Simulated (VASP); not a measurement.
Write the native input for VASP 6.6.1 that does the following.

```
Task                   : single point
Functional             : PBE
Potentials or basis    : VASP PAW PBE potentials, release 64 (Si, C)
Cutoff                 : 600 eV
k mesh                 : 5 × 5 × 5
Occupations            : gaussian, width 0.2 eV
Spin                   : no spin polarisation
Dipole correction      : no
Further INCAR settings : ALGO = Normal; EDIFF = 1e-06; NBANDS = 23
```

The structure of Si4C3 lies in POSCAR:

```
Si4C3
1.0
   -2.0335522966      2.0335522966      4.2390422082
    2.0335522966     -2.0335522966      4.2390422082
    2.0335522966      2.0335522966     -4.2390422082
Si C
4 3
Direct
    0.2621485588      0.2621485588      0.0000000000
    0.5000000000      0.0000000000      0.5000000000
    0.0000000000      0.5000000000      0.5000000000
    0.7378514412      0.7378514412      0.0000000000
    0.7500000000      0.2500000000      0.5000000000
    0.2500000000      0.7500000000      0.5000000000
    0.5000000000      0.5000000000      0.0000000000
```

The cell was generated, and may not be a known phase.

The input as run:

INCAR

```
SYSTEM = Si4C3
PREC = Accurate
ENCUT = 600
EDIFF = 1E-6
ISMEAR = 0
SIGMA = 0.2
LREAL = .FALSE.
LASPH = .TRUE.
NELM = 120
ALGO = Normal
ISIF = 2
LWAVE = .FALSE.
LCHARG = .FALSE.
GGA = PE
NBANDS = 23
GGA_COMPAT = .FALSE.
```

KPOINTS

```
regular mesh
0
G
  5 5 5
  0 0 0
```

Potentials or basis: VASP PAW PBE potentials, release 64 (Si, C).

Launch:

```console
$ cat potpaw_PBE.64/Si/POTCAR potpaw_PBE.64/C/POTCAR > POTCAR
$ mpirun -np 1 vasp_std > vasp.out
```

Results of the run:

```
Pressure               : -0.4 GPa
Largest force          : 0.022 eV/Å
Band gap on the k mesh : zero (bands 14 and 15 overlap by 1.44 eV)
```

Run time: 57 s on 1 thread of Intel(R) Xeon(R) Processor (Emerald Rapids) (shared host), peak memory 0.24 GiB.
